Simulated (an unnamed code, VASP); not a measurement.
# Two plane-wave programs on TiB

```xyz
2
Lattice="0.0000 2.1010 2.1010 2.1010 0.0000 2.1010 2.1010 2.1010 0.0000" Properties=species:S:1:pos:R:3 pbc="T T T"
Ti    3.2381    3.0649    3.0649
B     0.0000    0.0000    0.0000
```

Change from the starting cell: all Ti atoms moved +0.150 Å, as atom 1 towards its neighbour atom 2 (B) at 1.820 Å.

Alike in both runs: task single point; functional r2SCAN; k mesh 20 × 20 × 20; occupations gaussian, width 0.15 eV; no spin polarisation.

```csv
,VASP,unnamed code
version,VASP 6.6.1,unnamed code
potentials or method,"VASP PAW PBE potentials, release 64 (Ti_sv, B)","scalar-relativistic, plane waves, PAW"
plane-wave cutoff (eV),550,500
valence electrons in the cell,15,15
```

VASP gave:

- gap on the k mesh at the Fermi level (eV): none
- rms of the force components (eV/Å): 2.544

Task: Which values does the unnamed code return?

Result: gap on the k mesh at the Fermi level (eV): none; rms of the force components (eV/Å): 2.476.

VASP's potentials were made for PBE, not for r2SCAN. Atom by atom the forces differ by 0.068 eV/Å (rms over components). A gap of «none» marks a metal or a gap that the smearing closes. The functional is the same, so the differences come from potentials, cutoffs and numerics.

Run times:

- unnamed code: 40 s of wall time on 1 thread of an Arm Neoverse V1, started by `dft run input.yaml --threads 1 --pin off --max-ram 2560MiB --backend cpu --events-out ev --progress --plain --runs-dir out`.

Each run was timed once on a host shared with other jobs, which can slow it. A time includes anything else that the run computed. The unnamed code was a development build.
